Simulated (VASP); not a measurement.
A run of VASP 6.6.1 is set up as follows.

File INCAR:

```
SYSTEM = Ti3Al2
PREC = Accurate
ENCUT = 550
EDIFF = 1E-6
ISMEAR = 0
SIGMA = 0.1
LREAL = .False.
LASPH = .True.
NELM = 300
ALGO = All
ISIF = 2
LWAVE = .False.
LCHARG = .False.
ISPIN = 2
MAGMOM = 1 1 1 0 0
LORBIT = 11
LMAXMIX = 4
GGA = PE
NBANDS = 33
GGA_COMPAT = .False.
ISEARCH = 1
KPAR = 4
```

File KPOINTS:

```
Automatic mesh
0
Gamma
  4 4 4
  0 0 0
```

POSCAR

```
Ti3Al2
1.0
    4.6778207443      0.0000000000      0.0000000000
    0.0000000000      4.6778207443      0.0000000000
    0.0000000000      0.0000000000      4.6778207443
Ti Al
3 2
Direct
    0.5000000000      0.0000000000      0.0000000000
    0.0000000000      0.5000000000      0.0000000000
    0.0000000000      0.0000000000      0.5000000000
    0.5000000000      0.5000000000      0.5000000000
    0.0000000000      0.0000000000      0.0000000000
```

Potentials or basis: VASP PAW PBE potentials, release 64 (Ti_sv, Al).

The run is started by

```console
$ cat potpaw_PBE.64/Ti_sv/POTCAR potpaw_PBE.64/Al/POTCAR > POTCAR
$ mpirun -np 4 vasp_std > vasp.out
```

(1) Estimate the pressure.

(2) Predict the net moment.

Results:

(1) 0.1 GPa.

(2) 0.05 μB per cell.

Run time: the PBE single point behind this (5 atoms in its input) took 41 s (wall time) on 4 MPI ranks of Intel Xeon 6975P-C (Granite Rapids). The host was shared with other jobs, which can slow a run.
